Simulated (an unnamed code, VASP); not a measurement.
# One calculation of LiTlS2, two programs

INCAR

```
SYSTEM = LiTlS2
ALGO     = Normal         ! electronic algorithm
EDIFF    = 1E-7           ! SCF threshold, eV
ENCUT    = 520            ! plane-wave cutoff, eV
GGA      = PE             ! functional
ISIF     = 2              ! what is computed and relaxed
ISMEAR   = -1             ! smearing method
LASPH    = .TRUE.         ! aspherical terms in the spheres
LCHARG   = .FALSE.        ! write CHGCAR
LREAL    = .FALSE.        ! projectors in reciprocal space
LWAVE    = .FALSE.        ! write WAVECAR
NBANDS   = 22             ! bands
NELM     = 100            ! most SCF steps
PREC     = Accurate       ! precision mode
SIGMA    = 0.02           ! smearing width, eV
```

Contents of KPOINTS:

```
k-points
0
G
  12 12 4
  0 0 0
```

File POSCAR:

```
LiTlS2
1.0
    4.1522471855      0.0000000000      0.0000000000
   -2.0761235927      3.5199212466      0.0000000000
    0.0000000000      0.0000000000      6.6911618595
Li Tl S
1 1 2
Direct
    0.3356037897      0.6712075793     -0.0306538876
    0.6631948425      0.3263896850      0.5314769331
    0.3289379516      0.6578759033      0.3565247996
    0.6722634162      0.3445268324      0.8926521550
```

Input for the unnamed code:

```yaml
crystal:
  lattice:
    - [4.1522471855, 0.0, 0.0]
    - [-2.0761235927, 3.5199212466, 0.0]
    - [0.0, 0.0, 6.6911618595]
  atoms:
    - { symbol: Li, position: [0.3356037897, 0.6712075793, -0.0306538876] }
    - { symbol: Tl, position: [0.6631948425, 0.326389685, 0.5314769331] }
    - { symbol: S, position: [0.3289379516, 0.6578759033, 0.3565247996] }
    - { symbol: S, position: [0.6722634162, 0.3445268324, 0.892652155] }
kpoints:
  mp_grid: { grid: [12, 12, 4] }
  band_path:
    path:
      - [0.0, 0.0, 0.0]
      - [0.5, 0.0, 0.0]
      - [0.3333333333, 0.3333333333, 0.0]
      - [0.0, 0.0, 0.5]
      - [0.5, 0.0, 0.5]
      - [0.3333333333, 0.3333333333, 0.5]
    npoints: 1
hamiltonian:
  xc: pbe
scf:
  occupations: { method: fermi_dirac, width: 0.02 }
  n_extra_bands: 5
output:
  forces: true
  stress: true
  eigenvalues: true
```

Change from the starting cell: uniaxial_x strain +2.2%.

Alike in both runs: task single point; functional PBE; k mesh 12 × 12 × 4; occupations fermi-dirac, width 0.02 eV; no spin polarisation.

|  | VASP | unnamed code |
| --- | --- | --- |
| version | VASP 6.6.1 | unnamed code |
| potentials or method | VASP PAW PBE potentials, release 64 (Li_sv, Tl_d, S) | plane waves, PAW |
| plane-wave cutoff (eV) | 520 | 420 |
| valence electrons in the cell | 28 | 28 |

The unnamed code gave:

- rms of the force components (eV/Å): 0.077

Task: Which values does VASP return?

Result: rms of the force components (eV/Å): 0.070.

Atom by atom the forces differ by 0.011 eV/Å (rms over components). With one functional, cell and mesh, what is left measures potentials, basis and numerics.

Neither program's run includes spin-orbit coupling. Noted on VASP's run: the cutoff is under 1.25 times that of the potentials, so the pressure is a little rough.
